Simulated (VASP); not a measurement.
Wanted: the native input for a VASP 6.6.1 run.

| Property | Result |
| --- | --- |
| Task | single point |
| Functional | r2SCAN |
| Dispersion | rVV10 |
| Potentials or basis | VASP PAW PBE potentials, release 64 (Au) |
| Cutoff | 550 eV |
| k mesh | 18 × 18 × 18 |
| Occupations | gaussian, width 0.1 eV |
| Spin | no spin polarisation |
| Dipole correction | no |
| Further INCAR settings | ALGO = Normal; EDIFF = 1e-06; NBANDS = 12 |

Au:

```
Au
1.0
     0.00000    2.05005    2.05005
     2.05005    0.00000    2.05005
     2.05005    2.05005    0.00000
Au
1
Direct
  0.00000 0.00000 0.00000
```

One way to write it, as run:

POSCAR

```
Au
1.0
    0.0000000000      2.0500494186      2.0500494186
    2.0500494186      0.0000000000      2.0500494186
    2.0500494186      2.0500494186      0.0000000000
Au
1
Direct
    0.0000000000      0.0000000000      0.0000000000
```

INCAR.step1

```
SYSTEM = Au
ALGO = Normal
EDIFF = 1E-5
ENCUT = 550
GGA = PE
GGA_COMPAT = .FALSE.
ISMEAR = 0
LASPH = .TRUE.
LCHARG = .FALSE.
LREAL = .FALSE.
LWAVE = .TRUE.
NBANDS = 12
NELM = 120
PREC = Accurate
SIGMA = 0.1
```

INCAR.step2

```
SYSTEM = Au
ALGO = Normal
BPARAM = 11.95
CPARAM = 0.0093
EDIFF = 1E-6
ENCUT = 550
GGA_COMPAT = .FALSE.
ISIF = 2
ISMEAR = 0
ISTART = 1
IVDW_NL = 2
LASPH = .TRUE.
LCHARG = .FALSE.
LMIXTAU = .TRUE.
LREAL = .FALSE.
LUSE_VDW = .TRUE.
LWAVE = .FALSE.
METAGGA = R2SCAN
NBANDS = 12
NELM = 120
PREC = Accurate
SIGMA = 0.1
```

KPOINTS

```
k-points
0
G
  18 18 18
  0 0 0
```

Potentials or basis: VASP PAW PBE potentials, release 64 (Au).

Command:

```sh
$ cat potpaw_PBE.64/Au/POTCAR > POTCAR
$ cp INCAR.step1 INCAR
$ mpirun -np 1 vasp_std > vasp.out
$ cp INCAR.step2 INCAR
$ mpirun -np 1 vasp_std > vasp.out
```

It gave:

| Item | Value |
| --- | --- |
| Pressure | 1.3 GPa |
| Band gap on the k mesh | zero (an odd number of electrons rules out a gap without spin polarisation) |

Caveat: the PAW data sets were made with another functional, which shifts forces and pressure a little; spin-orbit coupling is left out, which moves the levels of the heavy elements.

Run time: 95 s on 1 thread of Intel Xeon 8481C, on a shared host, peak memory 0.25 GiB.
